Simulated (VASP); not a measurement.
# Ni2O (antifluorite type) (Fm-3m) in VASP: further runs

Runs on Ni2O (antifluorite type). Level: PBE. Tasks: single point.

All numbers are computed with VASP 6.6.1; they aren't measurements. Logs are shortened: lines on timing, memory, paths and dates and some standing lists are left out, and cuts for length are marked.

## Step 1: The cell of the first run

Symmetry: Fm-3m, No. 225, cubic system. Conventional cell: a = 4.918 Å, b = 4.918 Å, c = 4.918 Å, α = 90.00°, β = 90.00°, γ = 90.00°. Ni (site symmetry -43m) has 4 O at 2.13 Å and 6 Ni at 2.46 Å within 2.8 Å. Within 2.8 Å of O (site symmetry m-3m) lie 8 Ni at 2.13 Å.

## Step 2: Single point, PBE

The input, INCAR:

```
ALGO = Normal
EDIFF = 1E-6
ENCUT = 520
GGA = PE
ISIF = 2
ISMEAR = -1
LASPH = T
LCHARG = T
LELF = T
LREAL = F
LVHAR = T
LWAVE = F
NBANDS = 20
NELM = 100
PREC = Accurate
SIGMA = 0.06122561905347299
```

The input, KPOINTS:

```
k-points
0
Gamma
  19 19 19
```

The input, POSCAR:

```
Ni2O
1.0
    0.0000000000      2.4590906200      2.4590906200
    2.4590906200      0.0000000000      2.4590906200
    2.4590906200      2.4590906200      0.0000000000
Ni O
2 1
Direct
    0.2500000000      0.2500000000      0.2500000000
    0.7500000000      0.7500000000      0.7500000000
    0.0000000000      0.0000000000      0.0000000000
```

Potentials or basis: VASP PAW PBE potentials, release 64 (Ni, O).

Launch:

```
cat potpaw_PBE.64/Ni/POTCAR potpaw_PBE.64/O/POTCAR > POTCAR
mpirun -np 1 vasp_std > vasp.out
```

OUTCAR:

```text
EDIFF = 1E-6
   ENCUT = 520
   GGA = PE
   ISIF = 2
   ISMEAR = -1
   LASPH = T
   LREAL = F
   NELM = 100
   PREC = Accurate

 ion  position               nearest neighbor table
   1  0.250  0.250  0.250-   3 2.13   3 2.13   3 2.13   3 2.13   2 2.46   2 2.46   2 2.46   2 2.46
                             2 2.46   2 2.46
   2  0.750  0.750  0.750-   3 2.13   3 2.13   3 2.13   3 2.13   1 2.46   1 2.46   1 2.46   1 2.46
                             1 2.46   1 2.46
   3  0.000  0.000  0.000-   1 2.13   2 2.13   2 2.13   2 2.13   2 2.13   1 2.13   1 2.13   1 2.13

  LATTYP: Found a face centered cubic cell.
 ALAT       =     4.9181812400

  Lattice vectors:

 A1 = (   0.0000000000,   2.4590906200,   2.4590906200)
 A2 = (   2.4590906200,   0.0000000000,   2.4590906200)
 A3 = (   2.4590906200,   2.4590906200,   0.0000000000)

Analysis of symmetry for initial positions (statically):
=====================================================================
 Subroutine PRICEL returns:
 Original cell was already a primitive cell.

 Routine SETGRP: Setting up the symmetry group for a
 face centered cubic supercell.

 Subroutine GETGRP returns: Found 48 space group operations
 (whereof 48 operations were pure point group operations)
 out of a pool of 48 trial point group operations.

The static configuration has the point symmetry O_h .

Analysis of symmetry for dynamics (positions and initial velocities):
=====================================================================
 Subroutine PRICEL returns:
 Original cell was already a primitive cell.

 Routine SETGRP: Setting up the symmetry group for a
 face centered cubic supercell.

 Subroutine GETGRP returns: Found 48 space group operations
 (whereof 48 operations were pure point group operations)
 out of a pool of 48 trial point group operations.

The dynamic configuration has the point symmetry O_h .

 Subroutine INISYM returns: Found 48 space group operations
 (whereof 48 operations are pure point group operations),
 and found     1 'primitive' translations

----------------------------------------------------------------------------------------

                                     Primitive cell

  volume of cell :      29.7409

  direct lattice vectors                    reciprocal lattice vectors
     0.000000000  2.459090620  2.459090620    -0.203327196  0.203327196  0.203327196
     2.459090620  0.000000000  2.459090620     0.203327196 -0.203327196  0.203327196
     2.459090620  2.459090620  0.000000000     0.203327196  0.203327196 -0.203327196

  length of vectors
     3.477679306  3.477679306  3.477679306     0.352173034  0.352173034  0.352173034

  position of ions in fractional coordinates (direct lattice)
     0.250000000  0.250000000  0.250000000
     0.750000000  0.750000000  0.750000000
     0.000000000  0.000000000  0.000000000

  ion indices of the primitive-cell ions
   primitive index   ion index
                 1           1
                 2           2
                 3           3

----------------------------------------------------------------------------------------

 KPOINTS: k-points

Automatic generation of k-mesh.
 Grid dimensions read from file:
 generate k-points for:   19   19   19

 Generating k-lattice:

  Cartesian coordinates                     Fractional coordinates (reciprocal lattice)
    -0.010701431  0.010701431  0.010701431     0.052631579  0.000000000  0.000000000
     0.010701431 -0.010701431  0.010701431     0.000000000  0.052631579  0.000000000
     0.010701431  0.010701431 -0.010701431     0.000000000  0.000000000  0.052631579

  Length of vectors
     0.018535423  0.018535423  0.018535423

  Shift w.r.t. Gamma in fractional coordinates (k-lattice)
     0.000000000  0.000000000  0.000000000

 Subroutine IBZKPT returns following result:
 ===========================================

 Found    220 irreducible k-points:

 Following reciprocal coordinates:
            Coordinates               Weight
  0.000000  0.000000  0.000000      1.000000
  0.052632  0.000000  0.000000      8.000000
  0.105263  0.000000  0.000000      8.000000
  0.157895  0.000000  0.000000      8.000000
  0.210526  0.000000  0.000000      8.000000
  0.263158  0.000000  0.000000      8.000000
[... 16 lines left out ...]
 -0.315789  0.052632  0.000000     24.000000
 -0.263158  0.052632  0.000000     24.000000
 [... further k-points ...]
   k-points           NKPTS =    220   k-points in BZ     NKDIM =    220   number of bands    NBANDS=     20
   number of dos      NEDOS =    301   number of ions     NIONS =      3
   total plane-waves  NPLWV =  21952
   dimension x,y,z NGX =    28 NGY =   28 NGZ =   28
   dimension x,y,z NGXF=    56 NGYF=   56 NGZF=   56
   ions per type =               2   1
   NGX,Y,Z   is equivalent  to a cutoff of  13.39, 13.39, 13.39 a.u.
   NGXF,Y,Z  is equivalent  to a cutoff of  26.77, 26.77, 26.77 a.u.
 SYSTEM =  unknown system
   PREC   = accura    normal or accurate (medium, high low for compatibility)
   ISTART =      0    job   : 0-new  1-cont  2-samecut
   ICHARG =      2    charge: 1-file 2-atom 10-const
   ISPIN  =      1    spin polarized calculation?
   LNONCOLLINEAR =      F non collinear calculations
   LSORBIT =      F    spin-orbit coupling
   LASPH  =      T    aspherical Exc in radial PAW
   ENCUT  =  520.0 eV  38.22 Ry    6.18 a.u.   6.47  6.47  6.47*2*pi/ulx,y,z
   NELM   =    100;   NELMIN=  2; NELMDL= -5     # of ELM steps
   EDIFF  = 0.1E-05   stopping-criterion for ELM
   LREAL  =      F    real-space projection
   EDIFFG = 0.1E-04   stopping-criterion for IOM
   NSW    =      0    number of steps for IOM
   IBRION =     -1    ionic relax: 0-MD 1-quasi-New 2-CG
   NFREE  =      0    steps in history (QN), initial steepest desc. (CG)
   ISIF   =      2    stress and relaxation
   ISYM   =      2    0-nonsym 1-usesym 2-fastsym
   POTIM  = 0.5000    time-step for ionic-motion
   TEBEG  =    0.0;   TEEND  =   0.0 temperature during run
   PSTRESS=    0.0 pullay stress
   NELECT =      26.0000    total number of electrons
   NUPDOWN=      -1.0000    fix difference up-down
   EMIN   =  10.00;   EMAX   =-10.00  energy-range for DOS
   EFERMI =   0.00;   METHOD = LEGACY
   ISMEAR =    -1;   SIGMA  =   0.06  broadening in eV -4-tet -1-fermi 0-gaus
   EFERMI_NEDOS =   21; number of points for ismear=-14 and -15
   IALGO  =     38    algorithm
   IMIX   =      4    mixing-type and parameters
     AMIX     =   0.40;   BMIX     =  1.00
     AMIX_MAG =   1.60;   BMIX_MAG =  1.00
  volume/ion in A,a.u.               =       9.91        66.90
  Fermi-wavevector in a.u.,A,eV,Ry     =   1.565362  2.958105 33.339141  2.450358
  Thomas-Fermi vector in A             =   2.667849
   LORBIT       =      0    0 simple, 1 ext, 2 COOP (PROOUT), +10 PAW based schemes
   GGA     = PE    functional components
   LHFCALC =     F    Hartree Fock is set to
   AEXX    =    0.0000 exact exchange contribution
   IVDW    =     0    specifies the selected vdW correction
   LEPSILON=     F    determine dielectric tensor
   LRPA    =     F    only Hartree local field effects (RPA)
 non-spin polarized calculation
  energy-cutoff  :      520.00
  volume of cell :       29.74
 maximum number of plane-waves:       824
 NGX is ok and might be reduce to    28
   NGX = 13   NGY = 13   NGZ = 13

 number of electron      26.0000022 magnetization

 Free energy of the ion-electron system (eV)
  ---------------------------------------------------
  ext. energy  EPLUGINS =         0.00000000
  ---------------------------------------------------
  free energy    TOTEN  =       -14.88634358 eV

  energy without entropy =      -14.78846676  energy(sigma->0) =      -14.83740517

 E-fermi :   8.7075     XC(G=0): -12.7188

 val. band max:        8.7067630565   @ k =  -0.3684   0.4737   0.1053
 cond. band min:       8.7082676652   @ k =  -0.4211   0.2105   0.1053
 fundamental gap:      0.0015046088
 Fermi energy:         8.7075314483

 k-point     1 :       0.0000    0.0000    0.0000
  band No.  band energies     occupation
      1     -11.9438      2.00000
      2       1.9232      2.00000
      3       1.9232      2.00000
      4       1.9232      2.00000
      5       5.2475      2.00000
      6       5.3457      2.00000
[... 12 lines left out ...]
     19      24.0014      0.00000
     20      24.0014      0.00000

 k-point     2 :       0.0526    0.0000    0.0000
  band No.  band energies     occupation
      1     -11.9324      2.00000
      2       1.8479      2.00000
      3       1.9321      2.00000
      4       1.9321      2.00000
      5       5.3616      2.00000
      6       5.3616      2.00000
[... 12 lines left out ...]
     19      23.8455      0.00000
     20      23.8575      0.00000

 k-point     3 :       0.1053    0.0000    0.0000
  band No.  band energies     occupation
      1     -11.8993      2.00000
      2       1.6580      2.00000
      3       1.9580      2.00000
      4       1.9580      2.00000
      5       5.4093      2.00000
      6       5.4093      2.00000
[... 12 lines left out ...]
     19      23.4814      0.00000
     20      23.5295      0.00000

 k-point     4 :       0.1579    0.0000    0.0000
  band No.  band energies     occupation
      1     -11.8479      2.00000
      2       1.4211      2.00000
      3       1.9984      2.00000
      4       1.9984      2.00000
      5       5.4891      2.00000
      6       5.4891      2.00000
[... 429 lines left out ...]
 k-point    23 :      -0.3158    0.0526    0.0000
  band No.  band energies     occupation
      1     -11.6153      2.00000
      2       0.7932      2.00000
      3       2.1663      2.00000
      4       2.1744      2.00000
      5       5.9131      2.00000
      6       6.0457      2.00000
[... 12 lines left out ...]
     19      22.3319      0.00000
     20      22.4883      0.00000

 k-point    24 :      -0.2632    0.0526    0.0000
  band No.  band energies     occupation
      1     -11.6819      2.00000
      2       0.9269      2.00000
      3       2.1205      2.00000
      4       2.1218      2.00000
      5       5.7488      2.00000
      6       5.8582      2.00000
[... 12 lines left out ...]
     19      22.0756      0.00000
     20      22.5611      0.00000

 [... further k-points ...]

------------------------ aborting loop because EDIFF is reached ----------------------------------------

  FORCE on cell =-STRESS in cart. coord.  units (eV):
  Direction    XX          YY          ZZ          XY          YZ          ZX
  --------------------------------------------------------------------------------------
  -------------------------------------------------------------------------------------
  Total        2.0488958      2.0488958      2.0488958      0.0000000      0.0000000      0.0000000
  in kB      110.3765635    110.3765635    110.3765635      0.0000000      0.0000000      0.0000000
  external PRESSURE =     110.3765635 kB  Pullay stress =       0.0000000 kB

 VOLUME and BASIS-vectors are now :
 -----------------------------------------------------------------------------
  energy-cutoff  :      520.00
  volume of cell :       29.74
      direct lattice vectors                 reciprocal lattice vectors
     0.000000000  2.459090620  2.459090620    -0.203327196  0.203327196  0.203327196
     2.459090620  0.000000000  2.459090620     0.203327196 -0.203327196  0.203327196
     2.459090620  2.459090620  0.000000000     0.203327196  0.203327196 -0.203327196

 POSITION                                       TOTAL-FORCE (eV/Angst)
 -----------------------------------------------------------------------------------
      1.22955      1.22955      1.22955        -0.000000     -0.000000     -0.000000
      3.68864      3.68864      3.68864         0.000000      0.000000      0.000000
      0.00000      0.00000      0.00000         0.000000      0.000000      0.000000
 -----------------------------------------------------------------------------------
    total drift:                                0.000000      0.000000      0.000000

  FREE ENERGIE OF THE ION-ELECTRON SYSTEM (eV)
  ---------------------------------------------------
  free  energy   TOTEN  =       -14.8863435792 eV

  energy  without entropy=      -14.7884667634  energy(sigma->0) =      -14.83740517
```

Run time: 4.3 min. Hardware: 1 thread of Intel Xeon 8259CL, shared host; peak memory 0.25 GiB.

Results:

```
Free energy            : -14.8863 eV
Pressure               : 11.0 GPa
Band gap on the k mesh : zero (bands 13 and 14 overlap by 0.42 eV)
```

Caveat: the cell stands under pressure; the run has no spin polarisation. Spin polarisation is off, so any magnetic state and its effect on volume and gap are missing.

## Step 3: Single point, PBE

This run uses another cell than the first one, of 10.12 Å³/atom.

The input, INCAR:

```
SYSTEM = Ni2O
PREC = Accurate
ENCUT = 520
EDIFF = 1E-6
ISMEAR = -1
SIGMA = 0.06122561905347299
LREAL = .FALSE.
LASPH = .TRUE.
NELM = 60
ALGO = Normal
ISIF = 2
LWAVE = .FALSE.
LCHARG = .TRUE.
GGA = PE
LELF = .TRUE.
LVHAR = .TRUE.
NBANDS = 20
```

The input, KPOINTS:

```
regular mesh
0
G
  19 19 19
  0 0 0
```

The input, POSCAR:

```
Ni2O
1.0
    0.0000000000      2.4764087302      2.4764087302
    2.4764087302      0.0000000000      2.4764087302
    2.4764087302      2.4764087302      0.0000000000
Ni O
2 1
Direct
    0.2500000000      0.2500000000      0.2500000000
    0.7500000000      0.7500000000      0.7500000000
    0.0000000000      0.0000000000      0.0000000000
```

Potentials or basis: VASP PAW PBE potentials, release 64 (Ni, O).

Launch:

```
cat potpaw_PBE.64/Ni/POTCAR potpaw_PBE.64/O/POTCAR > POTCAR
mpirun -np 1 vasp_std > vasp.out
```

Run time: 4.2 min. Hardware: 1 thread of Intel Xeon 8259CL, shared host; peak memory 0.25 GiB.

The run converged. Its results:

```yaml
Free_energy: -14.9221 eV
Pressure: 6.8 GPa
Band_gap_on_the_k_mesh: zero (bands 13 and 14 overlap by 0.41 eV)
```

Levels at points of the mesh, in eV from the Fermi level:
| k point | band 10 | band 11 | band 12 | band 13 | band 14 | band 15 | band 16 | band 17 |
| --- | --- | --- | --- | --- | --- | --- | --- | --- |
| (0.00, 0.00, 0.00) | -0.54 | 0.00 | 0.00 | 0.00 | 0.13 | 0.13 | 8.35 | 8.35 |

Caveat: the cell stands under pressure; the run has no spin polarisation. Spin polarisation is off, so any magnetic state and its effect on volume and gap are missing.
